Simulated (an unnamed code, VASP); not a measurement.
# Two plane-wave programs on Ta2SiO3

The input INCAR:

```
  ALGO = Normal
  EDIFF = 1E-7
  EDIFFG = -0.01
  ENCUT = 700
  GGA = PE
  GGA_COMPAT = F
  IBRION = 2
  ISIF = 3
  ISMEAR = 0
  LASPH = T
  LCHARG = F
  LREAL = F
  LWAVE = F
  NELM = 120
  NELMIN = 4
  NSW = 100
  PREC = Accurate
  SIGMA = 0.1
```

Contents of KPOINTS:

```
k-points
0
Gamma
  14 14 4
```

File POSCAR:

```
Ta2SiO3
1.0
    2.7196641949      0.0000000000      0.0000000000
    0.0000000000      2.7196641949      0.0000000000
    0.0000000000      0.0000000000     12.4682957362
Ta Si O
2 1 3
Direct
    0.5000000000      0.5000000000      0.3848827452
    0.5000000000      0.5000000000      0.6151172548
    0.5000000000      0.5000000000      0.0000000000
    0.0000000000      0.0000000000      0.6963970722
    0.0000000000      0.0000000000      0.3036029278
    0.0000000000      0.0000000000      0.5000000000
```

Input for the unnamed code:

```yaml
crystal:
  lattice:
    - [2.7196641949, 0.0, 0.0]
    - [0.0, 2.7196641949, 0.0]
    - [0.0, 0.0, 12.4682957362]
  atoms:
    - { symbol: Ta, position: [0.5, 0.5, 0.3848827452] }
    - { symbol: Ta, position: [0.5, 0.5, 0.6151172548] }
    - { symbol: Si, position: [0.5, 0.5, 0.0] }
    - { symbol: O, position: [0.0, 0.0, 0.6963970722] }
    - { symbol: O, position: [0.0, 0.0, 0.3036029278] }
    - { symbol: O, position: [0.0, 0.0, 0.5] }
basis:
  ecutwfc: 420
kpoints:
  mp_grid: { grid: [14, 14, 4] }
hamiltonian:
  xc: pbe
scf:
  occupations: { method: gaussian, width: 0.1 }
output:
  forces: true
  stress: true
  eigenvalues: true
  write_density: true
  write_potential: true
  elf: true
  volumetric_format: npy
relax:
  adjacent_minimum: "off"
  f_tol: 0.01
  max_steps: 80
  cell: { stress_tol: 0.05 }
```

Change from the starting cell: species swapped into the Li3Tl2Cd type (P4/mmm, No. 123).

Alike in both runs: task relaxation of cell and atoms; functional PBE; k mesh 14 × 14 × 4; occupations gaussian, width 0.1 eV; no spin polarisation.

|  | VASP | unnamed code |
| --- | --- | --- |
| version | VASP 6.6.1 | unnamed code |
| potentials or method | VASP PAW PBE potentials, release 64 (Ta_sv_GW, Si, O) | scalar-relativistic, plane waves, PAW |
| plane-wave cutoff (eV) | 700 | 420 |
| valence electrons in the cell | 48 | 48 |

```csv
,VASP,unnamed code,unnamed code less VASP
"gap on the k mesh at the Fermi level, each at its own relaxed structure (eV)",none,none,-
relaxed volume (Å³/atom),15.35,16.48,+1.129
relaxed length of the cell vector where the two differ most in proportion (Å),12.471,13.394,+0.9225
```

A gap of «none» marks a metal or a gap that the smearing closes. One of these differences is far larger than is usual between the two programs; its cause wasn't traced.

Spin-orbit coupling is off throughout.

Cost of the runs:

- unnamed code: 252 s of wall time on 1 thread of an AMD EPYC 7R43 (Zen 3), started by `dft run input.yaml --threads 1 --pin off --max-ram 2560MiB --backend cpu --events-out ev --progress --plain --runs-dir out`.

Each run was timed once on a host shared with other jobs, which can slow it. The unnamed code's time covers its whole relaxation, of 18 steps. The unnamed code was a development build.
